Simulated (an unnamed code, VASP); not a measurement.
Two plane-wave programs on SnO

The input INCAR:

```
SYSTEM = SnO
  PREC = Accurate
  ENCUT = 520
  EDIFF = 1E-7
  ISMEAR = 0
  SIGMA = 0.15
  LREAL = .False.
  LASPH = .True.
  NELM = 80
  ALGO = Normal
  ISIF = 2
  LWAVE = .False.
  LCHARG = .False.
  GGA = PS
  NBANDS = 28
```

File KPOINTS:

```
regular mesh
0
Gamma
  10 10 8
  0 0 0
```

POSCAR

```
SnO
1.0
    3.8042540590      0.0000000000      0.0000000000
    0.0000000000      3.8042540590      0.0000000000
    0.0000000000      0.0000000000      4.7505758552
Sn O
2 2
Direct
   -0.0304921801      0.5000000000      0.2424656074
    0.5304921801      0.0000000000      0.7575343926
    0.0046169932      0.0000000000      0.0000000000
    0.4953830068      0.5000000000      0.0000000000
```

Input for the unnamed code:

```yaml
crystal:
  lattice:
    - [3.804254059, 0.0, 0.0]
    - [0.0, 3.804254059, 0.0]
    - [0.0, 0.0, 4.7505758552]
  atoms:
    - { symbol: Sn, position: [-0.0304921801, 0.5, 0.2424656074] }
    - { symbol: Sn, position: [0.5304921801, 0.0, 0.7575343926] }
    - { symbol: O, position: [0.0046169932, 0.0, 0.0] }
    - { symbol: O, position: [0.4953830068, 0.5, 0.0] }
basis:
  ecutwfc: 520.0
kpoints:
  mp_grid: { grid: [10, 10, 8] }
hamiltonian:
  xc: pbesol
  pseudopotentials: { kind: paw, paw: { folder: soft_1 } }
scf:
  occupations: { method: gaussian, width: 0.15 }
output:
  forces: true
  stress: true
  eigenvalues: true
```

Change from the starting cell: mode 4 frozen in at -0.116 Å, equal normal strain along x and y +0.0000.

Alike in both runs: task single point; functional PBEsol; k mesh 10 × 10 × 8; occupations gaussian, width 0.15 eV; no spin polarisation.

|  | VASP | unnamed code |
| --- | --- | --- |
| version | VASP 6.6.1 | unnamed code |
| potentials or method | VASP PAW PBE potentials, release 64 (Sn_d, O) | scalar-relativistic, plane waves, PAW |
| plane-wave cutoff (eV) | 520 | 520 |
| valence electrons in the cell | 40 | 40 |

VASP gave:

| Item | Value |
| --- | --- |
| gap on the k mesh at the Fermi level (eV) | none |
| pressure (GPa) | 1.0 |
| traceless stress, the component that is largest in VASP (GPa) | 2.88 |
| rms of the force components (eV/Å) | 0.295 |

Question: Estimate the unnamed code's values.

Answer: gap on the k mesh at the Fermi level (eV): none; pressure (GPa): 0.6; traceless stress, the component that is largest in VASP (GPa): 2.78; rms of the force components (eV/Å): 0.279.

VASP's potentials were made for PBE, not for PBEsol, and the unnamed code warns of the same on its side. Atom by atom the forces differ by 0.041 eV/Å (rms over components). A gap of «none» marks a metal or a gap that the smearing closes. With one functional, cell and mesh, what is left measures potentials, basis and numerics.

Time and hardware:

|  | unnamed code | VASP |
| --- | --- | --- |
| wall time | 68 s | not given |
| run on | 1 thread | 1 core |
| processor | Arm Neoverse N1 | AMD EPYC 9R45 (Zen 5) |
| launch command | `dft run input.yaml --threads 1 --pin off --max-ram 2048MiB --backend cpu --events-out ev --progress --plain --runs-dir out` | `mpirun -np 1 vasp_std > vasp.out` |

Each run was timed once on a host shared with other jobs, which can slow it. A time includes anything else that the run computed. The unnamed code was a development build.
